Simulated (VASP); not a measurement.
# Si16C16N (a cell with a defect): single point with PBE

System: Si16C16N (a cell with a defect).

```
Si C N
1.0
     6.18792    0.00000    0.00000
    -3.09396    5.35890    0.00000
     0.00000    0.00000   10.12878
Si C N
16 16 1
Direct
  0.33937 0.17122 0.94025
  0.18241 0.33873 0.44026
  0.01657 0.97111 0.68490
  0.01216 0.00443 0.19297
  0.34695 0.67259 0.93944
  0.18267 0.83864 0.43826
  0.02228 0.52169 0.68474
  0.01395 0.50328 0.19185
  0.83509 0.16217 0.94784
  0.68087 0.34170 0.44076
  0.49455 0.01385 0.69247
  0.51042 0.00516 0.19108
  0.84554 0.66902 0.93760
  0.67723 0.83807 0.44204
  0.51047 0.50774 0.69129
  0.51304 0.50622 0.18901
  0.32080 0.17185 0.75164
  0.18125 0.33792 0.25155
  0.01243 0.00183 0.49967
  0.01118 0.00265 0.00679
  0.34721 0.68001 0.74843
  0.17871 0.83648 0.25072
  0.01618 0.50596 0.49669
  0.01379 0.50200 0.00114
  0.80416 0.23381 0.75937
  0.68020 0.34037 0.25002
  0.51535 0.01073 0.50266
  0.50510 0.00268 0.00275
  0.83875 0.65214 0.75001
  0.67636 0.83897 0.25168
  0.51278 0.50571 0.50285
  0.51353 0.50590 0.99799
  0.81363 0.01629 0.77421
```

```json
{"Program": "VASP 6.6.1", "Task": "single point", "Functional": "PBE", "Potentials or basis": "VASP PAW PBE potentials, release 64 (Si, C, N)", "Cutoff": "520 eV", "k mesh": "1 × 1 × 1", "Occupations": "fermi-dirac, width 0.01 eV", "Spin": "collinear spin", "Fixed moment": "1 μB", "Dipole correction": "no", "Further INCAR settings": "LREAL = Auto; ALGO = Normal; EDIFF = 1e-06; NBANDS = 92"}
```

```
Pressure                                              : 9.1 GPa
Largest force                                         : 0.191 eV/Å
Net moment                                            : 1.00 μB per cell
Site moments                                          : Si -0.00, +0.01, +0.02, -0.01, +0.00 (each value once); C -0.00, +0.00, +0.01, +0.03, +0.02, +0.06, +0.16 (each value once); N +0.10 μB
Valence electrons inside the program's atomic spheres : Si 1.65, 1.78, 1.66, 1.64, 1.61, 1.63 (each value once); C 2.60, 2.58, 2.57, 2.56, 2.54, 2.62 (each value once); N 3.94
```

Forces in eV/Å, atoms in the order of the input:
```
Si   0.005 -0.009  0.007
Si   0.000 -0.011  0.011
Si   0.003 -0.064  0.034
Si   0.005 -0.007  0.007
Si   0.012 -0.004 -0.001
Si   0.000 -0.007  0.008
Si  -0.009  0.035  0.003
Si   0.009 -0.010 -0.003
Si  -0.002 -0.023  0.011
Si   0.004 -0.002  0.003
Si  -0.006  0.016  0.006
Si   0.002 -0.008  0.001
Si   0.005 -0.001 -0.006
Si  -0.001 -0.015  0.009
Si   0.009 -0.031  0.000
Si   0.005 -0.010 -0.001
C   -0.028 -0.006 -0.011
C    0.008 -0.019 -0.005
C   -0.002 -0.013  0.027
C    0.006 -0.004 -0.001
C    0.018  0.016 -0.013
C    0.003 -0.013 -0.007
C    0.007 -0.003  0.009
C    0.012 -0.012 -0.024
C   -0.105  0.159 -0.023
C    0.008 -0.008 -0.009
C    0.005  0.004 -0.003
C   -0.008 -0.017 -0.007
C   -0.009  0.072 -0.041
C   -0.001 -0.008 -0.002
C    0.000 -0.017 -0.002
C    0.010 -0.009 -0.011
N    0.033  0.031  0.034
```

Stress tensor (GPa, compression positive):
```
18.07 -1.62 -0.11
-1.62 15.25 -0.77
-0.11 -0.77 -5.95
```

It took 3.7 min on 1 thread of Intel Xeon 8481C (shared host), peak memory 0.55 GiB.

Caveat: the k points lie up to 1.17 Å⁻¹ apart, too coarse for converged energies, forces and pressures; the total moment is fixed, so each spin has its own Fermi level and the state may be an excited one.
